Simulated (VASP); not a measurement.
Wanted: the native input for a VASP 6.6.1 run.

```
Task                   : single point
Functional             : PBE
Potentials or basis    : VASP PAW PBE potentials, release 64 (Tb_3, Ge_d, O), 4f in core
Cutoff                 : 600 eV
k mesh                 : 4 × 4 × 2
Occupations            : gaussian, width 0.15 eV
Spin                   : no spin polarisation
Dipole correction      : no
Mended                 : yes
Further INCAR settings : ALGO = Normal; EDIFF = 1e-06; NBANDS = 27
```

The structure of Tb2GeO lies in POSCAR:

```
Tb2GeO
1.0
    3.6350715458      0.0000000000      0.0000000000
    0.0000000000      3.6350715458      0.0000000000
    0.0000000000      0.0000000000      7.7144275615
Tb Ge O
2 1 1
Direct
    0.5000000000      0.5000000000      0.2682826470
    0.5000000000      0.5000000000      0.7317173530
    0.0000000000      0.0000000000      0.0000000000
    0.5000000000      0.5000000000      0.0000000000
```

The cell was built from a structure type or drawn by symmetry, and may not be a known phase.

The input as run:

INCAR

```
SYSTEM = Tb2GeO
  ALGO = Normal
  EDIFF = 1E-6
  ENCUT = 600
  GGA = PE
  GGA_COMPAT = .False.
  ISIF = 2
  ISMEAR = 0
  LASPH = .True.
  LCHARG = .True.
  LELF = .True.
  LMAXMIX = 6
  LREAL = .False.
  LVHAR = .True.
  LWAVE = .False.
  NBANDS = 27
  NELM = 200
  PREC = Accurate
  SIGMA = 0.15
```

KPOINTS

```
k-points
0
Gamma
  4 4 2
  0 0 0
```

Potentials or basis: VASP PAW PBE potentials, release 64 (Tb_3, Ge_d, O), 4f in core.

The run is started by

```bash
$ cat potpaw_PBE.64/Tb_3/POTCAR potpaw_PBE.64/Ge_d/POTCAR potpaw_PBE.64/O/POTCAR > POTCAR
$ mpirun -np 1 vasp_std > vasp.out
```

Results of the run:

| Property | Result |
| --- | --- |
| Pressure | 0.8 GPa |
| Largest force | 0.219 eV/Å |
| Band gap on the k mesh | zero (bands 19 and 20 overlap by 1.69 eV) |

Caveat: the k points lie up to 0.43 Å⁻¹ apart, too coarse for converged energies and pressures of a metal; spin-orbit coupling is left out, which moves the levels of the heavy elements; the 4f electrons are frozen in the core, so they carry no moment and show no levels; the run has no spin polarisation.

Run time: 19 s on 1 thread of Intel(R) Xeon(R) 6975P-C (Granite Rapids) (shared host), peak memory 0.24 GiB.
